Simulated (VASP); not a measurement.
# AlN (P6_3mc) in VASP: single point with PBE

Aim: the single point of AlN with PBE.

Program: VASP 6.6.1. These are calculated values, not measurements. Logs are shortened: lines on timing, memory, paths and dates and some standing lists are left out, and cuts for length are marked.

### Step 1. The cell of the first run

Symmetry: P6_3mc, No. 186, hexagonal system. The conventional cell has a = 3.060 Å, b = 3.060 Å, c = 4.897 Å, α = 90.00°, β = 90.00°, γ = 120.00°. Within 2.5 Å of Al (site symmetry 3m) lie 4 N at 1.86 Å. Within 2.5 Å of N (site symmetry 3m) lie 4 Al at 1.86 Å.

### Step 2. Single point, PBE

File INCAR:

```
PREC = Accurate
ENCUT = 600
EDIFF = 1E-6
ISMEAR = 0
SIGMA = 0.01
LREAL = False
LASPH = True
NELM = 120
ALGO = Normal
ISIF = 2
LWAVE = False
LCHARG = True
GGA = PE
LELF = True
LVHAR = True
NBANDS = 16
GGA_COMPAT = False
```

File KPOINTS:

```
regular mesh
0
Gamma
  12 12 4
```

File POSCAR:

```
AlN
1.0
    3.0602270932      0.0000000000      0.0000000000
   -1.5301135466      2.6502372726      0.0000000000
    0.0000000000      0.0000000000      4.8965599586
Al N
2 2
Direct
    0.3333333333      0.6666666667      0.0000000000
    0.6666666667      0.3333333333      0.5000000000
    0.3333333333      0.6666666667      0.3800000000
    0.6666666667      0.3333333333      0.8800000000
```

Potentials or basis: VASP PAW PBE potentials, release 64 (Al, N).

Started as:

```
> cat potpaw_PBE.64/Al/POTCAR potpaw_PBE.64/N/POTCAR > POTCAR
> mpirun -np 1 vasp_std > vasp.out
```

OUTCAR:

```text
PREC = Accurate
   ENCUT = 600
   EDIFF = 1E-6
   ISMEAR = 0
   LREAL = False
   LASPH = True
   NELM = 120
   ISIF = 2
   GGA = PE

 ion  position               nearest neighbor table
   1  0.333  0.667  0.000-   3 1.86   4 1.86   4 1.86   4 1.86   2 3.02   2 3.02   2 3.02   2 3.02
                             2 3.02   2 3.02
   2  0.667  0.333  0.500-   4 1.86   3 1.86   3 1.86   3 1.86   1 3.02   1 3.02   1 3.02   1 3.02
                             1 3.02   1 3.02
   3  0.333  0.667  0.380-   1 1.86   2 1.86   2 1.86   2 1.86
   4  0.667  0.333  0.880-   2 1.86   1 1.86   1 1.86   1 1.86

  LATTYP: Found a hexagonal cell.
 ALAT       =     3.0602270932
 C/A-ratio  =     1.6000642467

  Lattice vectors:

 A1 = (   3.0602270932,   0.0000000000,   0.0000000000)
 A2 = (  -1.5301135466,   2.6502372726,   0.0000000000)
 A3 = (   0.0000000000,   0.0000000000,   4.8965599586)

Analysis of symmetry for initial positions (statically):
=====================================================================
 Subroutine PRICEL returns:
 Original cell was already a primitive cell.

 Routine SETGRP: Setting up the symmetry group for a
 hexagonal supercell.

 Subroutine GETGRP returns: Found 12 space group operations
 (whereof  6 operations were pure point group operations)
 out of a pool of 24 trial point group operations.

The static configuration has the point symmetry C_3v.
 The point group associated with its full space group is C_6v.

Analysis of symmetry for dynamics (positions and initial velocities):
=====================================================================
 Subroutine PRICEL returns:
 Original cell was already a primitive cell.

 Routine SETGRP: Setting up the symmetry group for a
 hexagonal supercell.

 Subroutine GETGRP returns: Found 12 space group operations
 (whereof  6 operations were pure point group operations)
 out of a pool of 24 trial point group operations.

The dynamic configuration has the point symmetry C_3v.
 The point group associated with its full space group is C_6v.

 Subroutine INISYM returns: Found 12 space group operations
 (whereof  6 operations are pure point group operations),
 and found     1 'primitive' translations

----------------------------------------------------------------------------------------

                                     Primitive cell

  volume of cell :      39.7127

  direct lattice vectors                    reciprocal lattice vectors
     3.060227093  0.000000000  0.000000000     0.326773135  0.188662353  0.000000000
    -1.530113547  2.650237273  0.000000000     0.000000000  0.377324706  0.000000000
     0.000000000  0.000000000  4.896559959     0.000000000  0.000000000  0.204225009

  length of vectors
     3.060227093  3.060229577  4.896559959     0.377325012  0.377324706  0.204225009

  position of ions in fractional coordinates (direct lattice)
     0.333333333  0.666666667  0.000000000
     0.666666667  0.333333333  0.500000000
     0.333333333  0.666666667  0.380000000
     0.666666667  0.333333333  0.880000000

  ion indices of the primitive-cell ions
   primitive index   ion index
                 1           1
                 2           2
                 3           3
                 4           4

----------------------------------------------------------------------------------------

 KPOINTS: regular mesh

Automatic generation of k-mesh.
 Grid dimensions read from file:
 generate k-points for:   12   12    4

 Generating k-lattice:

  Cartesian coordinates                     Fractional coordinates (reciprocal lattice)
     0.027231095  0.015721863  0.000000000     0.083333333  0.000000000  0.000000000
     0.000000000  0.031443726  0.000000000     0.000000000  0.083333333  0.000000000
     0.000000000  0.000000000  0.051056252     0.000000000  0.000000000  0.250000000

  Length of vectors
     0.031443751  0.031443726  0.051056252

  Shift w.r.t. Gamma in fractional coordinates (k-lattice)
     0.000000000  0.000000000  0.000000000

 Subroutine IBZKPT returns following result:
 ===========================================

 Found     57 irreducible k-points:

 Following reciprocal coordinates:
            Coordinates               Weight
  0.000000  0.000000  0.000000      1.000000
  0.083333  0.000000  0.000000      6.000000
  0.166667  0.000000  0.000000      6.000000
  0.250000  0.000000  0.000000      6.000000
  0.333333 -0.000000  0.000000      6.000000
  0.416667  0.000000  0.000000      6.000000
[... 16 lines left out ...]
  0.250000  0.000000  0.250000     12.000000
  0.333333 -0.000000  0.250000     12.000000
 [... further k-points ...]
   k-points           NKPTS =     57   k-points in BZ     NKDIM =     57   number of bands    NBANDS=     16
   number of dos      NEDOS =    301   number of ions     NIONS =      4
   total plane-waves  NPLWV =  23040
   dimension x,y,z NGX =    24 NGY =   24 NGZ =   40
   dimension x,y,z NGXF=    48 NGYF=   48 NGZF=   80
   ions per type =               2   2
   NGX,Y,Z   is equivalent  to a cutoff of  13.04, 13.04, 13.58 a.u.
   NGXF,Y,Z  is equivalent  to a cutoff of  26.08, 26.08, 27.16 a.u.
 SYSTEM =  unknown system
   PREC   = accura    normal or accurate (medium, high low for compatibility)
   ISTART =      0    job   : 0-new  1-cont  2-samecut
   ICHARG =      2    charge: 1-file 2-atom 10-const
   ISPIN  =      1    spin polarized calculation?
   LNONCOLLINEAR =      F non collinear calculations
   LSORBIT =      F    spin-orbit coupling
   LASPH  =      T    aspherical Exc in radial PAW
   ENCUT  =  600.0 eV  44.10 Ry    6.64 a.u.   6.11  6.11  9.78*2*pi/ulx,y,z
   NELM   =    120;   NELMIN=  2; NELMDL= -5     # of ELM steps
   EDIFF  = 0.1E-05   stopping-criterion for ELM
   LREAL  =      F    real-space projection
   EDIFFG = 0.1E-04   stopping-criterion for IOM
   NSW    =      0    number of steps for IOM
   IBRION =     -1    ionic relax: 0-MD 1-quasi-New 2-CG
   NFREE  =      0    steps in history (QN), initial steepest desc. (CG)
   ISIF   =      2    stress and relaxation
   ISYM   =      2    0-nonsym 1-usesym 2-fastsym
   POTIM  = 0.5000    time-step for ionic-motion
   TEBEG  =    0.0;   TEEND  =   0.0 temperature during run
   PSTRESS=    0.0 pullay stress
   NELECT =      16.0000    total number of electrons
   NUPDOWN=      -1.0000    fix difference up-down
   EMIN   =  10.00;   EMAX   =-10.00  energy-range for DOS
   EFERMI =   0.00;   METHOD = LEGACY
   ISMEAR =     0;   SIGMA  =   0.01  broadening in eV -4-tet -1-fermi 0-gaus
   EFERMI_NEDOS =   21; number of points for ismear=-14 and -15
   IALGO  =     38    algorithm
   IMIX   =      4    mixing-type and parameters
     AMIX     =   0.40;   BMIX     =  1.00
     AMIX_MAG =   1.60;   BMIX_MAG =  1.00
  volume/ion in A,a.u.               =       9.93        67.00
  Fermi-wavevector in a.u.,A,eV,Ry     =   1.209126  2.284917 19.891532  1.461986
  Thomas-Fermi vector in A             =   2.344713
   LORBIT       =      0    0 simple, 1 ext, 2 COOP (PROOUT), +10 PAW based schemes
   GGA     = PE    functional components
   LHFCALC =     F    Hartree Fock is set to
   AEXX    =    0.0000 exact exchange contribution
   IVDW    =     0    specifies the selected vdW correction
   LEPSILON=     F    determine dielectric tensor
   LRPA    =     F    only Hartree local field effects (RPA)
 non-spin polarized calculation
 Gauss-broadening in eV      SIGMA  =   0.01
  energy-cutoff  :      600.00
  volume of cell :       39.71
 maximum number of plane-waves:      1347
   NGX = 13   NGY = 13   NGZ = 19

 number of electron      15.9999997 magnetization

 Free energy of the ion-electron system (eV)
  ---------------------------------------------------
  ext. energy  EPLUGINS =         0.00000000
  ---------------------------------------------------
  free energy    TOTEN  =       -29.65435648 eV

  energy without entropy =      -29.65435648  energy(sigma->0) =      -29.65435648

 E-fermi :   6.7512     XC(G=0): -11.1323

 val. band max:        6.6250105241   @ k =   0.0000   0.0000   0.0000
 cond. band min:      11.3078937470   @ k =   0.0000   0.0000   0.0000
 fundamental gap:      4.6828832229
 Fermi energy:         6.7512456575

 k-point     1 :       0.0000    0.0000    0.0000
  band No.  band energies     occupation
      1      -8.8491      2.00000
      2      -6.5382      2.00000
      3       0.4180      2.00000
      4       5.7702      2.00000
      5       5.7702      2.00000
      6       6.4332      2.00000
[... 8 lines left out ...]
     15      20.2912      0.00000
     16      20.2913      0.00000

 k-point     2 :       0.0833    0.0000    0.0000
  band No.  band energies     occupation
      1      -8.7553      2.00000
      2      -6.4846      2.00000
      3       0.5275      2.00000
      4       5.3461      2.00000
      5       5.6473      2.00000
      6       6.0242      2.00000
[... 8 lines left out ...]
     15      20.3391      0.00000
     16      20.3537      0.00000

 k-point     3 :       0.1667    0.0000    0.0000
  band No.  band energies     occupation
      1      -8.4814      2.00000
      2      -6.3378      2.00000
      3       0.8505      2.00000
      4       4.3088      2.00000
      5       5.1400      2.00000
      6       5.3605      2.00000
[... 8 lines left out ...]
     15      19.5332      0.00000
     16      19.7595      0.00000

 k-point     4 :       0.2500    0.0000    0.0000
  band No.  band energies     occupation
      1      -8.0537      2.00000
      2      -6.1432      2.00000
      3       1.3680      2.00000
      4       3.0923      2.00000
      5       4.1501      2.00000
      6       5.0331      2.00000
[... 8 lines left out ...]
     15      19.3109      0.00000
     16      20.3603      0.00000

 k-point     5 :       0.3333   -0.0000    0.0000
  band No.  band energies     occupation
      1      -7.5261      2.00000
      2      -5.9816      2.00000
      3       2.0070      2.00000
      4       2.0418      2.00000
      5       3.2546      2.00000
      6       4.7496      2.00000
[... 8 lines left out ...]
     15      19.3043      0.00000
     16      21.5625      0.00000

 k-point     6 :       0.4167    0.0000    0.0000
  band No.  band energies     occupation
      1      -7.0063      2.00000
      2      -5.9460      2.00000
      3       1.2736      2.00000
      4       2.6047      2.00000
      5       2.7690      2.00000
      6       4.5613      2.00000
[... 8 lines left out ...]
     15      19.6180      0.00000
     16      22.4445      0.00000
[... 267 lines left out ...]
 k-point    21 :       0.0833    0.0000    0.2500
  band No.  band energies     occupation
      1      -8.5065      2.00000
      2      -6.9468      2.00000
      3       1.3437      2.00000
      4       5.1738      2.00000
      5       5.5031      2.00000
      6       5.7527      2.00000
[... 8 lines left out ...]
     15      19.5853      0.00000
     16      19.6307      0.00000

 k-point    22 :       0.1667    0.0000    0.2500
  band No.  band energies     occupation
      1      -8.2415      2.00000
      2      -6.7625      2.00000
      3       1.5415      2.00000
      4       4.3431      2.00000
      5       4.7433      2.00000
      6       5.4910      2.00000
[... 8 lines left out ...]
     15      19.6063      0.00000
     16      19.9232      0.00000

 k-point    23 :       0.2500    0.0000    0.2500
  band No.  band energies     occupation
      1      -7.8306      2.00000
      2      -6.5022      2.00000
      3       1.7186      2.00000
      4       3.3144      2.00000
      5       3.9185      2.00000
      6       5.1851      2.00000
[... 8 lines left out ...]
     15      19.5640      0.00000
     16      20.4437      0.00000

 k-point    24 :       0.3333   -0.0000    0.2500
  band No.  band energies     occupation
      1      -7.3314      2.00000
      2      -6.2453      2.00000
      3       1.4825      2.00000
      4       2.4903      2.00000
      5       3.5421      2.00000
      6       4.9162      2.00000
[... 8 lines left out ...]
     15      19.6070      0.00000
     16      21.3087      0.00000

 [... further k-points ...]

------------------------ aborting loop because EDIFF is reached ----------------------------------------

  FORCE on cell =-STRESS in cart. coord.  units (eV):
  Direction    XX          YY          ZZ          XY          YZ          ZX
  --------------------------------------------------------------------------------------
  -------------------------------------------------------------------------------------
  Total        3.6416324      3.6416403      3.9699025      0.0000000      0.0000000      0.0000000
  in kB      146.9187418    146.9190598    160.1625358      0.0000000      0.0000000      0.0000000
  external PRESSURE =     151.3334458 kB  Pullay stress =       0.0000000 kB

 VOLUME and BASIS-vectors are now :
 -----------------------------------------------------------------------------
  energy-cutoff  :      600.00
  volume of cell :       39.71
      direct lattice vectors                 reciprocal lattice vectors
     3.060227093  0.000000000  0.000000000     0.326773135  0.188662353  0.000000000
    -1.530113547  2.650237273  0.000000000     0.000000000  0.377324706  0.000000000
     0.000000000  0.000000000  4.896559959     0.000000000  0.000000000  0.204225009

 POSITION                                       TOTAL-FORCE (eV/Angst)
 -----------------------------------------------------------------------------------
     -0.00000      1.76682      0.00000        -0.000000      0.000000     -0.170362
      1.53011      0.88341      2.44828         0.000000      0.000000     -0.170362
     -0.00000      1.76682      1.86069         0.000000      0.000000      0.170362
      1.53011      0.88341      4.30897        -0.000000     -0.000000      0.170362
 -----------------------------------------------------------------------------------
    total drift:                                0.000000      0.000000     -0.000010

  FREE ENERGIE OF THE ION-ELECTRON SYSTEM (eV)
  ---------------------------------------------------
  free  energy   TOTEN  =       -29.6543564798 eV

  energy  without entropy=      -29.6543564798  energy(sigma->0) =      -29.65435648
```

Run time: 28 s. Hardware: 1 thread of Intel Xeon 8481C, shared host; peak memory 0.17 GiB.

What came out:

```yaml
Free_energy: -29.6544 eV
Pressure: 15.1 GPa
Largest_force: 0.170 eV/Å
Band_gap_on_the_k_mesh: 4.68 eV
```

Forces on the atoms (eV/Å):
```
Al   0.000  0.000 -0.170
Al   0.000  0.000 -0.170
N    0.000  0.000  0.170
N    0.000  0.000  0.170
```

Caveat: the cell stands under pressure. Expect the measured gap to be larger: semilocal functionals such as PBE lack the derivative discontinuity.
